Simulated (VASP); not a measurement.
Here is a VASP 6.6.1 calculation.

Contents of POSCAR:

```
KSnH3
1.0
    5.5045557060      0.0000000000      0.0000000000
   -2.7522778530      4.7670850779      0.0000000000
    0.0000000000      0.0000000000      6.4913212729
K Sn H
2 2 6
Direct
    0.6666666667      0.3333333333      0.2500000000
    0.3333333333      0.6666666667      0.7500000000
    0.0000000000      0.0000000000      0.5000000000
    0.0000000000      0.0000000000      0.0000000000
    0.2808987429      0.1404493714      0.7500000000
    0.7191012571      0.8595506286      0.2500000000
    0.8595506286      0.1404493714      0.7500000000
    0.1404493714      0.8595506286      0.2500000000
    0.8595506286      0.7191012571      0.7500000000
    0.1404493714      0.2808987429      0.2500000000
```

File INCAR.step1:

```
ALGO = Normal
EDIFF = 1E-4
ENCUT = 520
GGA = PE
ISMEAR = -1
LASPH = T
LCHARG = F
LREAL = F
LWAVE = T
NBANDS = 37
NELM = 60
PREC = Accurate
SIGMA = 0.03
```

Contents of INCAR.step2:

```
ALGO = Normal
BPARAM = 11.95
CPARAM = 0.0093
EDIFF = 1E-6
ENCUT = 520
ISIF = 2
ISMEAR = -1
ISTART = 1
IVDW_NL = 2
LASPH = T
LCHARG = T
LELF = T
LMIXTAU = T
LREAL = F
LUSE_VDW = T
LVHAR = T
LWAVE = F
METAGGA = R2SCAN
NBANDS = 37
NELM = 60
PREC = Accurate
SIGMA = 0.03
```

Contents of KPOINTS:

```
k-points
0
Gamma
  6 6 4
```

Potentials or basis: VASP PAW PBE potentials, release 64 (K_sv, Sn_d, H).

Command:

```sh
$ cat potpaw_PBE.64/K_sv/POTCAR potpaw_PBE.64/Sn_d/POTCAR potpaw_PBE.64/H/POTCAR > POTCAR
$ cp INCAR.step1 INCAR
$ mpirun -np 1 vasp_std > vasp.out
$ cp INCAR.step2 INCAR
$ mpirun -np 1 vasp_std > vasp.out
```

Q: Predict the largest force.

A: 0.004 eV/Å.

Q: Predict the pressure.

A: 0.0 GPa.

Q: What does it give for the band gap on the k mesh?

A: Zero (bands 26 and 27 overlap by 0.99 eV).

Forces on the atoms (eV/Å):
```
K    0.000  0.000  0.000
K    0.000  0.000  0.000
Sn   0.000  0.000  0.000
Sn   0.000  0.000  0.000
H    0.004  0.002  0.000
H   -0.004 -0.002  0.000
H   -0.004  0.002  0.000
H    0.004 -0.002  0.000
H    0.000 -0.004  0.000
H    0.000  0.004  0.000
```

Caveat: the PAW data sets were made with another functional, which shifts forces and pressure a little; spin-orbit coupling is left out, which moves the levels of the heavy elements.

The VASP run behind this (10 atoms in its input) took 8.4 min on one MPI rank of AMD EPYC 7R13 (Zen 3). The host was shared, so the time is rough.
